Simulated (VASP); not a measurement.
Input of a VASP 6.6.1 run:

INCAR

```
SYSTEM = PtS2
PREC = Accurate ; ENCUT = 400
EDIFF = 1E-6 ; ISMEAR = 0
SIGMA = 0.01 ; LREAL = .FALSE.
LASPH = .TRUE. ; NELM = 120
ALGO = Normal ; ISIF = 2
LWAVE = .FALSE. ; LCHARG = .FALSE.
LDIPOL = .TRUE. ; IDIPOL = 3
DIPOL = 0.5 0.5 0.303 ; GGA = PE
NBANDS = 18 ; GGA_COMPAT = .FALSE.
NELMDL = -8
```

Contents of KPOINTS:

```
regular mesh
0
G
  6 6 1
  0 0 0
```

File POSCAR:

```
PtS2
1.0
    3.5380032266      0.0000000000      0.0000000000
   -1.7690016133      3.0640006729      0.0000000000
    0.0000000000      0.0000000000     29.6849614792
Pt S
1 2
Direct
    0.0000000000      0.0000000000      0.3031838194
    0.3333333333      0.6666666667      0.3449445073
    0.6666666667      0.3333333333      0.2614231315
```

Potentials or basis: VASP PAW PBE potentials, release 64 (Pt, S).

Run with:

```console
$ cat potpaw_PBE.64/Pt/POTCAR potpaw_PBE.64/S/POTCAR > POTCAR
$ mpirun -np 1 vasp_std > vasp.out
```

(1) Predict the band gap on the k mesh.

(2) Predict the largest force.

Answers

(1) 2.09 eV, indirect (least direct gap 2.10 eV).

(2) 0.077 eV/Å.

Caveat: spin-orbit coupling is left out, which moves the levels of the heavy elements.

Time and hardware: the PBE single point behind this (3 atoms in its input) took 76 s of wall time on one MPI rank of AMD EPYC 7R43 (Zen 3). The host was shared with other jobs.
